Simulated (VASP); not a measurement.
# ZnCu in VASP: single point with LDA

Aim: the single point of ZnCu with LDA.

Program: VASP 6.6.1. These are calculated values, not measurements. Logs are shortened: lines on timing, memory, paths and dates and some standing lists are left out, and cuts for length are marked.

### Step 1. The cell of the first run

The cell holds a slab with vacuum, 12 atoms: a = 2.945 Å, b = 4.165 Å, c = 28.412 Å, α = 90.00°, β = 90.00°, γ = 90.00°.

### Step 2. Single point, LDA

File INCAR:

```
SYSTEM = ZnCu
ALGO = Normal
DIPOL = 0.5 0.5 0.496
EDIFF = 1E-6
ENCUT = 520
GGA = CA
GGA_COMPAT = .FALSE.
IDIPOL = 3
ISIF = 2
ISMEAR = 0
LASPH = .TRUE.
LCHARG = .FALSE.
LDIPOL = .TRUE.
LREAL = .FALSE.
LWAVE = .FALSE.
NBANDS = 81
NELM = 120
NELMDL = -8
PREC = Accurate
SIGMA = 0.1
```

File KPOINTS:

```
k-points
0
G
  9 6 1
  0 0 0
```

File POSCAR:

```
ZnCu
1.0
    2.9450000000      0.0000000000      0.0000000000
    0.0000000000      4.1648589400      0.0000000000
    0.0000000000      0.0000000000     28.4121473610
Zn Cu
6 6
Direct
    0.5000000000      0.0000000000      0.3167659201
    0.5000000000      0.5000000000      0.3900595500
    0.5000000000      0.0000000000      0.4633531800
    0.5000000000      0.5000000000      0.5331892491
    0.5000000000      0.0000000000      0.6020183734
    0.5000000000      0.5000000000      0.6753868572
    0.0000000000      0.5000000000      0.3167659201
    0.0000000000      0.0000000000      0.3900595500
    0.0000000000      0.5000000000      0.4633531800
    0.0000000000      0.0000000000      0.5325746688
    0.0000000000      0.5000000000      0.6035715363
    0.0000000000      0.0000000000      0.6699449353
```

Potentials or basis: VASP PAW LDA potentials, release 64 (Zn, Cu).

On the command line:

```sh
cat potpaw_LDA.64/Zn/POTCAR potpaw_LDA.64/Cu/POTCAR > POTCAR
mpirun -np 1 vasp_std > vasp.out
```

OUTCAR:

```text
SYSTEM = ZnCu
   EDIFF = 1E-6
   ENCUT = 520
   GGA = CA
   ISIF = 2
   ISMEAR = 0
   LASPH = .TRUE.
   LREAL = .FALSE.
   NELM = 120
   NELMDL = -8
   PREC = Accurate

 ion  position               nearest neighbor table
   1  0.500  0.000  0.317-   8 2.55   8 2.55   7 2.55   7 2.55   7 2.55   7 2.55   2 2.94   2 2.94

   2  0.500  0.500  0.390-   7 2.55   7 2.55   9 2.55   9 2.55   8 2.55   8 2.55   8 2.55   8 2.55
                             1 2.94   1 2.94   3 2.94   3 2.94
   3  0.500  0.000  0.463-  10 2.46  10 2.46   8 2.55   8 2.55   9 2.55   9 2.55   9 2.55   9 2.55
                             4 2.88   4 2.88   2 2.94   2 2.94
   4  0.500  0.500  0.533-   9 2.47   9 2.47  11 2.48  11 2.48  10 2.55  10 2.55  10 2.55  10 2.55
                             5 2.86   5 2.86   3 2.88   3 2.88
   5  0.500  0.000  0.602-  12 2.43  12 2.43  10 2.46  10 2.46  11 2.55  11 2.55  11 2.55  11 2.55
                             4 2.86   4 2.86   6 2.95   6 2.95
   6  0.500  0.500  0.675-  11 2.52  11 2.52  12 2.56  12 2.56  12 2.56  12 2.56   5 2.95   5 2.95

   7  0.000  0.500  0.317-   2 2.55   2 2.55   1 2.55   1 2.55   1 2.55   1 2.55
   8  0.000  0.000  0.390-   1 2.55   1 2.55   3 2.55   3 2.55   2 2.55   2 2.55   2 2.55   2 2.55

   9  0.000  0.500  0.463-   4 2.47   4 2.47   2 2.55   2 2.55   3 2.55   3 2.55   3 2.55   3 2.55

  10  0.000  0.000  0.533-   3 2.46   3 2.46   5 2.46   5 2.46   4 2.55   4 2.55   4 2.55   4 2.55

  11  0.000  0.500  0.604-   4 2.48   4 2.48   6 2.52   6 2.52   5 2.55   5 2.55   5 2.55   5 2.55

  12  0.000  0.000  0.670-   5 2.43   5 2.43   6 2.56   6 2.56   6 2.56   6 2.56

  LATTYP: Found a simple orthorhombic cell.
 ALAT       =     2.9450000000
 B/A-ratio  =     1.4142135620
 C/A-ratio  =     9.6475882380

  Lattice vectors:

 A1 = (   2.9450000000,   0.0000000000,   0.0000000000)
 A2 = (   0.0000000000,   4.1648589400,   0.0000000000)
 A3 = (   0.0000000000,   0.0000000000,  28.4121473610)

Analysis of symmetry for initial positions (statically):
=====================================================================
 Subroutine PRICEL returns:
 Original cell was already a primitive cell.

 Routine SETGRP: Setting up the symmetry group for a
 simple orthorhombic supercell.

 Subroutine GETGRP returns: Found  4 space group operations
 (whereof  4 operations were pure point group operations)
 out of a pool of  8 trial point group operations.

The static configuration has the point symmetry C_2v.

Analysis of symmetry for dynamics (positions and initial velocities):
=====================================================================
 Subroutine PRICEL returns:
 Original cell was already a primitive cell.

 Routine SETGRP: Setting up the symmetry group for a
 simple orthorhombic supercell.

 Subroutine GETGRP returns: Found  4 space group operations
 (whereof  4 operations were pure point group operations)
 out of a pool of  8 trial point group operations.

The dynamic configuration has the point symmetry C_2v.

 Subroutine INISYM returns: Found  4 space group operations
 (whereof  4 operations are pure point group operations),
 and found     1 'primitive' translations

----------------------------------------------------------------------------------------

                                     Primitive cell

  volume of cell :     348.4895

  direct lattice vectors                    reciprocal lattice vectors
     2.945000000  0.000000000  0.000000000     0.339558574  0.000000000  0.000000000
     0.000000000  4.164858940  0.000000000     0.000000000  0.240104170  0.000000000
     0.000000000  0.000000000 28.412147361     0.000000000  0.000000000  0.035196213

  length of vectors
     2.945000000  4.164858940 28.412147361     0.339558574  0.240104170  0.035196213

  position of ions in fractional coordinates (direct lattice)
     0.500000000  0.000000000  0.316765920
     0.500000000  0.500000000  0.390059550
     0.500000000  0.000000000  0.463353180
     0.500000000  0.500000000  0.533189249
     0.500000000  0.000000000  0.602018373
     0.500000000  0.500000000  0.675386857
     0.000000000  0.500000000  0.316765920
     0.000000000  0.000000000  0.390059550
     0.000000000  0.500000000  0.463353180
     0.000000000  0.000000000  0.532574669
     0.000000000  0.500000000  0.603571536
     0.000000000  0.000000000  0.669944935

  ion indices of the primitive-cell ions
[... 33 lines left out ...]
     0.000000000  0.000000000  0.000000000

 Subroutine IBZKPT returns following result:
 ===========================================

 Found     20 irreducible k-points:

 Following reciprocal coordinates:
            Coordinates               Weight
  0.000000  0.000000  0.000000      1.000000
  0.111111  0.000000  0.000000      2.000000
  0.222222  0.000000  0.000000      2.000000
  0.333333  0.000000  0.000000      2.000000
  0.444444  0.000000  0.000000      2.000000
  0.000000  0.166667  0.000000      2.000000
[... 12 lines left out ...]
  0.333333  0.500000  0.000000      2.000000
  0.444444  0.500000  0.000000      2.000000
   k-points           NKPTS =     20   k-points in BZ     NKDIM =     20   number of bands    NBANDS=     81
   number of dos      NEDOS =    301   number of ions     NIONS =     12
   total plane-waves  NPLWV = 165888
   dimension x,y,z NGX =    24 NGY =   32 NGZ =  216
   dimension x,y,z NGXF=    48 NGYF=   64 NGZF=  432
   ions per type =               6   6
   NGX,Y,Z   is equivalent  to a cutoff of  13.55, 12.77, 12.64 a.u.
   NGXF,Y,Z  is equivalent  to a cutoff of  27.10, 25.55, 25.28 a.u.
 SYSTEM =  ZnCu
   PREC   = accura    normal or accurate (medium, high low for compatibility)
   ISTART =      0    job   : 0-new  1-cont  2-samecut
   ICHARG =      2    charge: 1-file 2-atom 10-const
   ISPIN  =      1    spin polarized calculation?
   LNONCOLLINEAR =      F non collinear calculations
   LSORBIT =      F    spin-orbit coupling
   LASPH  =      T    aspherical Exc in radial PAW
   ENCUT  =  520.0 eV  38.22 Ry    6.18 a.u.   5.48  7.74 52.83*2*pi/ulx,y,z
   NELM   =    120;   NELMIN=  2; NELMDL= -8     # of ELM steps
   EDIFF  = 0.1E-05   stopping-criterion for ELM
   LREAL  =      F    real-space projection
   EDIFFG = 0.1E-04   stopping-criterion for IOM
   NSW    =      0    number of steps for IOM
   IBRION =     -1    ionic relax: 0-MD 1-quasi-New 2-CG
   NFREE  =      0    steps in history (QN), initial steepest desc. (CG)
   ISIF   =      2    stress and relaxation
   ISYM   =      2    0-nonsym 1-usesym 2-fastsym
   POTIM  = 0.5000    time-step for ionic-motion
   TEBEG  =    0.0;   TEEND  =   0.0 temperature during run
   PSTRESS=    0.0 pullay stress
   NELECT =     138.0000    total number of electrons
   NUPDOWN=      -1.0000    fix difference up-down
   EMIN   =  10.00;   EMAX   =-10.00  energy-range for DOS
   EFERMI =   0.00;   METHOD = LEGACY
   ISMEAR =     0;   SIGMA  =   0.10  broadening in eV -4-tet -1-fermi 0-gaus
   EFERMI_NEDOS =   21; number of points for ismear=-14 and -15
   IALGO  =     38    algorithm
   IMIX   =      4    mixing-type and parameters
     AMIX     =   0.40;   BMIX     =  1.00
     AMIX_MAG =   1.60;   BMIX_MAG =  1.00
  volume/ion in A,a.u.               =      29.04       195.98
  Fermi-wavevector in a.u.,A,eV,Ry     =   1.202185  2.271800 19.663804  1.445249
  Thomas-Fermi vector in A             =   2.337973
   LORBIT       =      0    0 simple, 1 ext, 2 COOP (PROOUT), +10 PAW based schemes
   GGA     = CA    functional components
   LHFCALC =     F    Hartree Fock is set to
   AEXX    =    0.0000 exact exchange contribution
   IVDW    =     0    specifies the selected vdW correction
   LEPSILON=     F    determine dielectric tensor
   LRPA    =     F    only Hartree local field effects (RPA)
 non-spin polarized calculation
 Gauss-broadening in eV      SIGMA  =   0.10
  energy-cutoff  :      520.00
  volume of cell :      348.49
 maximum number of plane-waves:      9481
 NGX is ok and might be reduce to    24

 dipolmoment           0.000000      0.000000      0.116311 electrons x Angstroem

 number of electron     138.0000020 magnetization

 dipolmoment           0.000000      0.000000     -0.005350 electrons x Angstroem

 Free energy of the ion-electron system (eV)
  ---------------------------------------------------
  ext. energy  EPLUGINS =         0.00000000
  ---------------------------------------------------
  free energy    TOTEN  =       -38.15733575 eV

  energy without entropy =      -38.12897329  energy(sigma->0) =      -38.14315452

 E-fermi :  -0.4869     XC(G=0):  -6.2444

 val. band max:       -0.4880146462   @ k =   0.4444   0.3333   0.0000
 cond. band min:      -0.4338500585   @ k =   0.4444   0.1667   0.0000
 fundamental gap:      0.0541645877
 Fermi energy:        -0.4868617997

 k-point     1 :       0.0000    0.0000    0.0000
  band No.  band energies     occupation
      1     -10.9149      2.00000
      2     -10.0882      2.00000
      3      -9.1400      2.00000
      4      -8.7499      2.00000
      5      -8.5526      2.00000
      6      -8.5324      2.00000
[... 1669 lines left out ...]
     80       3.3691      0.00000
     81       3.9555      0.00000

------------------------ aborting loop because EDIFF is reached ----------------------------------------

 vacuum level on the upper side and lower side of the slab       (xc-potential included)        -0.045         0.032

  FORCE on cell =-STRESS in cart. coord.  units (eV):
  Direction    XX          YY          ZZ          XY          YZ          ZX
  --------------------------------------------------------------------------------------
  -------------------------------------------------------------------------------------
  Total       -9.0922619    -10.7819855     -1.9986818      0.0000000      0.0000000      0.0000000
  in kB      -41.8015963    -49.5700861     -9.1889224      0.0000000      0.0000000      0.0000000
  external PRESSURE =     -33.5202016 kB  Pullay stress =       0.0000000 kB

 VOLUME and BASIS-vectors are now :
 -----------------------------------------------------------------------------
  energy-cutoff  :      520.00
  volume of cell :      348.49
      direct lattice vectors                 reciprocal lattice vectors
     2.945000000  0.000000000  0.000000000     0.339558574  0.000000000  0.000000000
     0.000000000  4.164858940  0.000000000     0.000000000  0.240104170  0.000000000
     0.000000000  0.000000000 28.412147361     0.000000000  0.000000000  0.035196213

 POSITION                                       TOTAL-FORCE (eV/Angst)
 -----------------------------------------------------------------------------------
      1.47250      0.00000      9.00000         0.000000      0.000000      0.036241
      1.47250      2.08243     11.08243         0.000000      0.000000     -0.110253
      1.47250      0.00000     13.16486         0.000000      0.000000     -0.380725
      1.47250      2.08243     15.14905         0.000000      0.000000      0.012485
      1.47250      0.00000     17.10463         0.000000      0.000000     -0.033815
      1.47250      2.08243     19.18919         0.000000      0.000000      0.025576
      0.00000      2.08243      9.00000         0.000000      0.000000      0.528807
      0.00000      0.00000     11.08243         0.000000      0.000000      0.147656
      0.00000      2.08243     13.16486         0.000000      0.000000     -0.301245
      0.00000      0.00000     15.13159         0.000000      0.000000     -0.016643
      0.00000      2.08243     17.14876         0.000000      0.000000      0.044883
      0.00000      0.00000     19.03457         0.000000      0.000000      0.047033
 -----------------------------------------------------------------------------------
    total drift:                                0.000000     -0.000000      0.000034

  FREE ENERGIE OF THE ION-ELECTRON SYSTEM (eV)
  ---------------------------------------------------
  free  energy   TOTEN  =       -38.1573357534 eV

  energy  without entropy=      -38.1289732881  energy(sigma->0) =      -38.14315452

 vacuum level on the upper side and lower side of the slab         4.553         4.632
```

Run time: 17 min. Hardware: 1 thread of Intel Xeon Platinum 8488C (Sapphire Rapids), shared host; peak memory 0.58 GiB.

Results:

```
Free energy            : -38.1573 eV
Largest force          : 0.529 eV/Å
Band gap on the k mesh : zero (bands 69 and 70 overlap by 2.21 eV)
```

Forces in eV/Å, atoms in the order of the input:
```
Zn   0.000  0.000  0.036
Zn   0.000  0.000 -0.110
Zn   0.000  0.000 -0.381
Zn   0.000  0.000  0.012
Zn   0.000  0.000 -0.034
Zn   0.000  0.000  0.026
Cu   0.000  0.000  0.529
Cu   0.000  0.000  0.148
Cu   0.000  0.000 -0.301
Cu   0.000  0.000 -0.017
Cu   0.000  0.000  0.045
Cu   0.000  0.000  0.047
```

The gap in the log of VASP goes by the Fermi energy; the results here count the filled bands.